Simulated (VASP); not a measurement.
Write the native input for VASP 6.6.1 that does the following.

```
Task                   : single point
Functional             : PBE
Potentials or basis    : VASP PAW PBE potentials, release 64 (Ga_d, P)
Cutoff                 : 500 eV
k mesh                 : 3 × 3 × 3
Occupations            : gaussian, width 0.01 eV
Spin                   : no spin polarisation
Dipole correction      : no
Further INCAR settings : ALGO = Normal; EDIFF = 1e-06; NBANDS = 46
```

The structure of GaP lies in POSCAR:

```
GaP
1.0
    5.4516250000      0.0000000000      0.0000000000
    0.0000000000      0.0000000000     -5.4516250000
    0.0000000000      5.4516250000      0.0000000000
Ga P
4 4
Direct
    0.0000000000      0.0000000000      0.0000000000
    0.0000000000      0.5000000000      0.5000000000
    0.5000000000      0.0000000000      0.5000000000
    0.5000000000      0.5000000000      0.0000000000
    0.2500000000      0.2500000000      0.2500000000
    0.2500000000      0.7500000000      0.7500000000
    0.7500000000      0.2500000000      0.7500000000
    0.7500000000      0.7500000000      0.2500000000
```

One way to write it, as run:

INCAR

```
SYSTEM = GaP
  PREC = Accurate
  ENCUT = 500
  EDIFF = 1E-6
  ISMEAR = 0
  SIGMA = 0.01
  LREAL = .FALSE.
  LASPH = .TRUE.
  NELM = 120
  ALGO = Normal
  ISIF = 2
  LWAVE = .FALSE.
  LCHARG = .FALSE.
  GGA = PE
  NBANDS = 46
  GGA_COMPAT = .FALSE.
```

KPOINTS

```
regular mesh
0
G
  3 3 3
  0 0 0
```

Potentials or basis: VASP PAW PBE potentials, release 64 (Ga_d, P).

Run with:

```sh
$ cat potpaw_PBE.64/Ga_d/POTCAR potpaw_PBE.64/P/POTCAR > POTCAR
$ mpirun -np 1 vasp_std > vasp.out
```

It gave:

```json
{"Pressure": "2.5 GPa", "Band gap on the k mesh": "1.65 eV"}
```

Caveat: an odd mesh through Γ misses points on the zone boundary, where band edges can lie.

Run time: 31 s on 1 thread of Intel(R) Xeon(R) Processor (Emerald Rapids), with other jobs on the host, peak memory 0.23 GiB.
